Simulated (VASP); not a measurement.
# MnO (Fm-3m) in VASP: further runs

Runs on MnO. Level: PBE. Tasks: single point, relaxation of cell and atoms.

Everything below comes from runs of VASP 6.6.1. Logs are shortened: lines on timing, memory, paths and dates and some standing lists are left out, and cuts for length are marked.

**1. The cell of the first run**

Symmetry: Fm-3m, No. 225, cubic system. The conventional cell has a = 4.103 Å, b = 4.103 Å, c = 4.103 Å, α = 90.00°, β = 90.00°, γ = 90.00°. Within 2.7 Å of Mn (site symmetry m-3m) lie 6 O at 2.05 Å. Within 2.7 Å of O (site symmetry m-3m) lie 6 Mn at 2.05 Å.

**2. Single point, PBE**

Contents of INCAR:

```
SYSTEM = MnO
PREC     = Accurate       ! precision mode
ENCUT    = 600            ! plane-wave cutoff, eV
EDIFF    = 1E-6           ! SCF threshold, eV
ISMEAR   = 0              ! smearing method
SIGMA    = 0.1            ! smearing width, eV
LREAL    = .FALSE.        ! projectors in reciprocal space
LASPH    = .TRUE.         ! aspherical terms in the spheres
NELM     = 120            ! most SCF steps
ALGO     = Normal         ! electronic algorithm
ISIF     = 2              ! what is computed and relaxed
LWAVE    = .FALSE.        ! write WAVECAR
LCHARG   = .FALSE.        ! write CHGCAR
GGA      = PE             ! functional
NBANDS   = 16             ! bands
GGA_COMPAT= .FALSE.
```

Contents of KPOINTS:

```
Automatic mesh
0
G
  8 8 8
  0 0 0
```

Contents of POSCAR:

```
MnO
1.0
    0.0000000000      2.0514998023      2.0514998023
    2.0514998023      0.0000000000      2.0514998023
    2.0514998023      2.0514998023      0.0000000000
Mn O
1 1
Direct
    0.0000000000      0.0000000000      0.0000000000
    0.5000000000      0.5000000000      0.5000000000
```

Potentials or basis: VASP PAW PBE potentials, release 64 (Mn_pv, O).

Started as:

```bash
cat potpaw_PBE.64/Mn_pv/POTCAR potpaw_PBE.64/O/POTCAR > POTCAR
mpirun -np 1 vasp_std > vasp.out
```

OUTCAR:

```text
SYSTEM = MnO
   PREC = Accurate
   ENCUT = 600
   EDIFF = 1E-6
   ISMEAR = 0
   LREAL = .FALSE.
   LASPH = .TRUE.
   NELM = 120
   ISIF = 2
   GGA = PE

 ion  position               nearest neighbor table
   1  0.000  0.000  0.000-   2 2.05   2 2.05   2 2.05   2 2.05   2 2.05   2 2.05
   2  0.500  0.500  0.500-   1 2.05   1 2.05   1 2.05   1 2.05   1 2.05   1 2.05

  LATTYP: Found a face centered cubic cell.
 ALAT       =     4.1029996046

  Lattice vectors:

 A1 = (   0.0000000000,   2.0514998023,   2.0514998023)
 A2 = (   2.0514998023,   0.0000000000,   2.0514998023)
 A3 = (   2.0514998023,   2.0514998023,   0.0000000000)

Analysis of symmetry for initial positions (statically):
=====================================================================
 Subroutine PRICEL returns:
 Original cell was already a primitive cell.

 Routine SETGRP: Setting up the symmetry group for a
 face centered cubic supercell.

 Subroutine GETGRP returns: Found 48 space group operations
 (whereof 48 operations were pure point group operations)
 out of a pool of 48 trial point group operations.

The static configuration has the point symmetry O_h .

Analysis of symmetry for dynamics (positions and initial velocities):
=====================================================================
 Subroutine PRICEL returns:
 Original cell was already a primitive cell.

 Routine SETGRP: Setting up the symmetry group for a
 face centered cubic supercell.

 Subroutine GETGRP returns: Found 48 space group operations
 (whereof 48 operations were pure point group operations)
 out of a pool of 48 trial point group operations.

The dynamic configuration has the point symmetry O_h .

 Subroutine INISYM returns: Found 48 space group operations
 (whereof 48 operations are pure point group operations),
 and found     1 'primitive' translations

----------------------------------------------------------------------------------------

                                     Primitive cell

  volume of cell :      17.2681

  direct lattice vectors                    reciprocal lattice vectors
     0.000000000  2.051499802  2.051499802    -0.243724128  0.243724128  0.243724128
     2.051499802  0.000000000  2.051499802     0.243724128 -0.243724128  0.243724128
     2.051499802  2.051499802  0.000000000     0.243724128  0.243724128 -0.243724128

  length of vectors
     2.901258844  2.901258844  2.901258844     0.422142572  0.422142572  0.422142572

  position of ions in fractional coordinates (direct lattice)
     0.000000000  0.000000000  0.000000000
     0.500000000  0.500000000  0.500000000

  ion indices of the primitive-cell ions
   primitive index   ion index
                 1           1
                 2           2

----------------------------------------------------------------------------------------

 KPOINTS: Automatic mesh

Automatic generation of k-mesh.
 Grid dimensions read from file:
 generate k-points for:    8    8    8

 Generating k-lattice:

  Cartesian coordinates                     Fractional coordinates (reciprocal lattice)
    -0.030465516  0.030465516  0.030465516     0.125000000  0.000000000  0.000000000
     0.030465516 -0.030465516  0.030465516     0.000000000  0.125000000  0.000000000
     0.030465516  0.030465516 -0.030465516     0.000000000  0.000000000  0.125000000

  Length of vectors
     0.052767822  0.052767822  0.052767822

  Shift w.r.t. Gamma in fractional coordinates (k-lattice)
     0.000000000  0.000000000  0.000000000

 Subroutine IBZKPT returns following result:
 ===========================================

 Found     29 irreducible k-points:

 Following reciprocal coordinates:
            Coordinates               Weight
  0.000000  0.000000  0.000000      1.000000
  0.125000  0.000000  0.000000      8.000000
  0.250000  0.000000  0.000000      8.000000
  0.375000  0.000000  0.000000      8.000000
  0.500000  0.000000  0.000000      4.000000
  0.125000  0.125000  0.000000      6.000000
[... 16 lines left out ...]
  0.500000  0.250000  0.125000     48.000000
 -0.375000  0.250000  0.125000     24.000000
 [... further k-points ...]
   k-points           NKPTS =     29   k-points in BZ     NKDIM =     29   number of bands    NBANDS=     16
   number of dos      NEDOS =    301   number of ions     NIONS =      2
   total plane-waves  NPLWV =  13824
   dimension x,y,z NGX =    24 NGY =   24 NGZ =   24
   dimension x,y,z NGXF=    48 NGYF=   48 NGZF=   48
   ions per type =               1   1
   NGX,Y,Z   is equivalent  to a cutoff of  13.75, 13.75, 13.75 a.u.
   NGXF,Y,Z  is equivalent  to a cutoff of  27.50, 27.50, 27.50 a.u.
 SYSTEM =  MnO
   PREC   = accura    normal or accurate (medium, high low for compatibility)
   ISTART =      0    job   : 0-new  1-cont  2-samecut
   ICHARG =      2    charge: 1-file 2-atom 10-const
   ISPIN  =      1    spin polarized calculation?
   LNONCOLLINEAR =      F non collinear calculations
   LSORBIT =      F    spin-orbit coupling
   LASPH  =      T    aspherical Exc in radial PAW
   ENCUT  =  600.0 eV  44.10 Ry    6.64 a.u.   5.79  5.79  5.79*2*pi/ulx,y,z
   NELM   =    120;   NELMIN=  2; NELMDL= -5     # of ELM steps
   EDIFF  = 0.1E-05   stopping-criterion for ELM
   LREAL  =      F    real-space projection
   EDIFFG = 0.1E-04   stopping-criterion for IOM
   NSW    =      0    number of steps for IOM
   IBRION =     -1    ionic relax: 0-MD 1-quasi-New 2-CG
   NFREE  =      0    steps in history (QN), initial steepest desc. (CG)
   ISIF   =      2    stress and relaxation
   ISYM   =      2    0-nonsym 1-usesym 2-fastsym
   POTIM  = 0.5000    time-step for ionic-motion
   TEBEG  =    0.0;   TEEND  =   0.0 temperature during run
   PSTRESS=    0.0 pullay stress
   NELECT =      19.0000    total number of electrons
   NUPDOWN=      -1.0000    fix difference up-down
   EMIN   =  10.00;   EMAX   =-10.00  energy-range for DOS
   EFERMI =   0.00;   METHOD = LEGACY
   ISMEAR =     0;   SIGMA  =   0.10  broadening in eV -4-tet -1-fermi 0-gaus
   EFERMI_NEDOS =   21; number of points for ismear=-14 and -15
   IALGO  =     38    algorithm
   IMIX   =      4    mixing-type and parameters
     AMIX     =   0.40;   BMIX     =  1.00
     AMIX_MAG =   1.60;   BMIX_MAG =  1.00
  volume/ion in A,a.u.               =       8.63        58.27
  Fermi-wavevector in a.u.,A,eV,Ry     =   1.690095  3.193817 38.863987  2.856422
  Thomas-Fermi vector in A             =   2.772104
   LORBIT       =      0    0 simple, 1 ext, 2 COOP (PROOUT), +10 PAW based schemes
   GGA     = PE    functional components
   LHFCALC =     F    Hartree Fock is set to
   AEXX    =    0.0000 exact exchange contribution
   IVDW    =     0    specifies the selected vdW correction
   LEPSILON=     F    determine dielectric tensor
   LRPA    =     F    only Hartree local field effects (RPA)
 non-spin polarized calculation
 Gauss-broadening in eV      SIGMA  =   0.10
  energy-cutoff  :      600.00
  volume of cell :       17.27
 maximum number of plane-waves:       588
   NGX = 11   NGY = 11   NGZ = 11

 number of electron      19.0000004 magnetization

 Free energy of the ion-electron system (eV)
  ---------------------------------------------------
  ext. energy  EPLUGINS =         0.00000000
  ---------------------------------------------------
  free energy    TOTEN  =       -14.86146970 eV

  energy without entropy =      -14.83514114  energy(sigma->0) =      -14.84830542

 E-fermi :  10.3203     XC(G=0): -13.4232

 val. band max:       10.3114739343   @ k =   0.5000   0.2500   0.1250
 cond. band min:      10.3227914473   @ k =   0.5000   0.2500   0.0000
 fundamental gap:      0.0113175129
 Fermi energy:        10.3203253548

 k-point     1 :       0.0000    0.0000    0.0000
  band No.  band energies     occupation
      1     -37.9573      2.00000
      2     -37.9572      2.00000
      3     -37.9572      2.00000
      4     -11.9474      2.00000
      5       5.5422      2.00000
      6       5.5422      2.00000
[... 8 lines left out ...]
     15      29.8857      0.00000
     16      29.8857      0.00000

 k-point     2 :       0.1250    0.0000    0.0000
  band No.  band energies     occupation
      1     -37.9859      2.00000
      2     -37.9604      2.00000
      3     -37.9603      2.00000
      4     -11.7509      2.00000
      5       4.4905      2.00000
      6       4.9995      2.00000
[... 8 lines left out ...]
     15      29.4261      0.00000
     16      29.4261      0.00000

 k-point     3 :       0.2500    0.0000    0.0000
  band No.  band energies     occupation
      1     -38.0543      2.00000
      2     -37.9678      2.00000
      3     -37.9678      2.00000
      4     -11.2438      2.00000
      5       2.6203      2.00000
      6       4.0828      2.00000
[... 8 lines left out ...]
     15      27.6513      0.00000
     16      27.6513      0.00000

 k-point     4 :       0.3750    0.0000    0.0000
  band No.  band energies     occupation
      1     -38.1220      2.00000
      2     -37.9752      2.00000
      3     -37.9752      2.00000
      4     -10.6768      2.00000
      5       1.0902      2.00000
      6       3.4069      2.00000
[... 8 lines left out ...]
     15      25.7414      0.00000
     16      25.7414      0.00000

 k-point     5 :       0.5000    0.0000    0.0000
  band No.  band energies     occupation
      1     -38.1498      2.00000
      2     -37.9783      2.00000
      3     -37.9783      2.00000
      4     -10.4183      2.00000
      5       0.4965      2.00000
      6       3.1661      2.00000
[... 8 lines left out ...]
     15      24.9626      0.00000
     16      24.9626      0.00000

 k-point     6 :       0.1250    0.1250    0.0000
  band No.  band energies     occupation
      1     -37.9839      2.00000
      2     -37.9670      2.00000
      3     -37.9670      2.00000
      4     -11.6961      2.00000
      5       3.9652      2.00000
      6       5.1541      2.00000
[... 8 lines left out ...]
     15      28.7290      0.00000
     16      28.7290      0.00000

 k-point     7 :       0.2500    0.1250    0.0000
  band No.  band energies     occupation
      1     -38.0342      2.00000
      2     -37.9769      2.00000
      3     -37.9731      2.00000
      4     -11.3214      2.00000
      5       2.7753      2.00000
      6       4.3436      2.00000
[... 8 lines left out ...]
     15      27.0500      0.00000
     16      27.6564      0.00000

 k-point     8 :       0.3750    0.1250    0.0000
  band No.  band energies     occupation
      1     -38.0984      2.00000
      2     -37.9844      2.00000
      3     -37.9836      2.00000
      4     -10.8069      2.00000
      5       1.5774      2.00000
      6       3.4343      2.00000
[... 8 lines left out ...]
     15      25.0846      0.00000
     16      26.2966      0.00000

 k-point     9 :       0.5000    0.1250    0.0000
  band No.  band energies     occupation
      1     -38.1367      2.00000
      2     -37.9945      2.00000
      3     -37.9850      2.00000
      4     -10.4557      2.00000
      5       0.8356      2.00000
      6       3.0557      2.00000
[... 8 lines left out ...]
     15      23.9913      0.00000
     16      25.4678      0.00000
[... 172 lines left out ...]
 k-point    19 :       0.5000    0.3750    0.0000
  band No.  band energies     occupation
      1     -38.1130      2.00000
      2     -38.0321      2.00000
      3     -38.0171      2.00000
      4     -10.6199      2.00000
      5       1.9085      2.00000
      6       3.7126      2.00000
[... 8 lines left out ...]
     15      22.7515      0.00000
     16      27.4752      0.00000

 k-point    20 :      -0.3750    0.3750    0.0000
  band No.  band energies     occupation
      1     -38.0954      2.00000
      2     -38.0653      2.00000
      3     -38.0080      2.00000
      4     -10.4914      2.00000
      5       2.2330      2.00000
      6       2.5178      2.00000
[... 8 lines left out ...]
     15      21.0401      0.00000
     16      27.2082      0.00000

 k-point    21 :       0.5000    0.5000    0.0000
  band No.  band energies     occupation
      1     -38.1241      2.00000
      2     -38.0238      2.00000
      3     -38.0238      2.00000
      4     -10.6511      2.00000
      5       1.9077      2.00000
      6       4.3798      2.00000
[... 8 lines left out ...]
     15      23.4953      0.00000
     16      27.7534      0.00000

 k-point    22 :       0.3750    0.2500    0.1250
  band No.  band energies     occupation
      1     -38.0683      2.00000
      2     -38.0026      2.00000
      3     -37.9785      2.00000
      4     -10.9715      2.00000
      5       2.0180      2.00000
      6       3.8570      2.00000
[... 8 lines left out ...]
     15      24.2469      0.00000
     16      27.7652      0.00000

 k-point    23 :       0.5000    0.2500    0.1250
  band No.  band energies     occupation
      1     -38.1044      2.00000
      2     -38.0212      2.00000
      3     -37.9886      2.00000
      4     -10.6008      2.00000
      5       1.4832      2.00000
      6       3.1961      2.00000
[... 8 lines left out ...]
     15      22.9367      0.00000
     16      26.5111      0.00000

 k-point    24 :      -0.3750    0.2500    0.1250
  band No.  band energies     occupation
      1     -38.1202      2.00000
      2     -38.0262      2.00000
      3     -37.9946      2.00000
      4     -10.4401      2.00000
      5       1.2822      2.00000
      6       2.8915      2.00000
[... 8 lines left out ...]
     15      22.6262      0.00000
     16      25.9066      0.00000

 [... further k-points ...]
[... 5 lines left out ...]
  --------------------------------------------------------------------------------------
  -------------------------------------------------------------------------------------
  Total        0.0781253      0.0781253      0.0781253     -0.0000000     -0.0000000     -0.0000000
  in kB        7.2486647      7.2486647      7.2486647     -0.0000000     -0.0000000     -0.0000000
  external PRESSURE =       7.2486647 kB  Pullay stress =       0.0000000 kB

 VOLUME and BASIS-vectors are now :
 -----------------------------------------------------------------------------
  energy-cutoff  :      600.00
  volume of cell :       17.27
      direct lattice vectors                 reciprocal lattice vectors
     0.000000000  2.051499802  2.051499802    -0.243724128  0.243724128  0.243724128
     2.051499802  0.000000000  2.051499802     0.243724128 -0.243724128  0.243724128
     2.051499802  2.051499802  0.000000000     0.243724128  0.243724128 -0.243724128

 POSITION                                       TOTAL-FORCE (eV/Angst)
 -----------------------------------------------------------------------------------
      0.00000      0.00000      0.00000         0.000000      0.000000      0.000000
      2.05150      2.05150      2.05150         0.000000     -0.000000      0.000000
 -----------------------------------------------------------------------------------
    total drift:                                0.000000     -0.000000     -0.000000

  FREE ENERGIE OF THE ION-ELECTRON SYSTEM (eV)
  ---------------------------------------------------
  free  energy   TOTEN  =       -14.8614697045 eV

  energy  without entropy=      -14.8351411407  energy(sigma->0) =      -14.84830542
```

Run time: 6.9 s. Hardware: 1 thread of Intel Xeon (Emerald Rapids), shared host; peak memory 0.14 GiB.

What came out:

```
Free energy            : -14.8615 eV
Pressure               : 0.7 GPa
Band gap on the k mesh : zero (an odd number of electrons rules out a gap without spin polarisation)
```

Caveat: an odd number of electrons without spin polarisation forces a metal; a magnetic or distorted state may lie lower; the run has no spin polarisation; semilocal functionals often make such compounds metallic where correlation or magnetic order opens a gap, which also shifts bond lengths.

**3. Single point, PBE**

This run uses another cell than the first one, of 10.99 Å³/atom.

Contents of INCAR:

```
SYSTEM = MnO
ALGO     = Normal         ! electronic algorithm
EDIFF    = 1E-6           ! SCF threshold, eV
ENCUT    = 600            ! plane-wave cutoff, eV
GGA      = PE             ! functional
GGA_COMPAT= .FALSE.      
ISIF     = 2              ! what is computed and relaxed
ISMEAR   = 0              ! smearing method
LASPH    = .TRUE.         ! aspherical terms in the spheres
LCHARG   = .FALSE.        ! write CHGCAR
LREAL    = .FALSE.        ! projectors in reciprocal space
LWAVE    = .FALSE.        ! write WAVECAR
NBANDS   = 16             ! bands
NELM     = 120            ! most SCF steps
PREC     = Accurate       ! precision mode
SIGMA    = 0.1            ! smearing width, eV
```

Contents of KPOINTS:

```
k-points
0
G
  8 8 8
  0 0 0
```

Contents of POSCAR:

```
MnO
1.0
    0.0000000000      2.2230000000      2.2230000000
    2.2230000000      0.0000000000      2.2230000000
    2.2230000000      2.2230000000      0.0000000000
Mn O
1 1
Direct
    0.0000000000      0.0000000000      0.0000000000
    0.5000000000      0.5000000000      0.5000000000
```

Potentials or basis: VASP PAW PBE potentials, release 64 (Mn_pv, O).

Started as:

```bash
cat potpaw_PBE.64/Mn_pv/POTCAR potpaw_PBE.64/O/POTCAR > POTCAR
mpirun -np 1 vasp_std > vasp.out
```

Wall time 14 s (1 thread of Intel Xeon 8481C, shared host); peak memory 0.16 GiB.

Results (log left out):

```
Free energy            : -14.2552 eV
Pressure               : -33.9 GPa
Band gap on the k mesh : zero (an odd number of electrons rules out a gap without spin polarisation)
```

Levels at points of the mesh, in eV from the Fermi level:
| k point | band 7 | band 8 | band 9 | band 10 | band 11 | band 12 | band 13 | band 14 |
| --- | --- | --- | --- | --- | --- | --- | --- | --- |
| (0.00, 0.00, 0.00) | -3.72 | -1.13 | -1.13 | -1.13 | -0.58 | -0.58 | 0.40 | 14.90 |
| (0.50, 0.00, 0.00) | -5.42 | -0.15 | -0.15 | 0.01 | 1.73 | 1.73 | 4.40 | 8.53 |
| (0.50, 0.50, 0.00) | -4.65 | -2.31 | -0.11 | 0.15 | 0.19 | 0.19 | 6.31 | 8.42 |

Caveat: the cell stands under tension; an odd number of electrons without spin polarisation forces a metal; a magnetic or distorted state may lie lower; the run has no spin polarisation; semilocal functionals often make such compounds metallic where correlation or magnetic order opens a gap, which also shifts bond lengths.

[end of part 1 of 2]
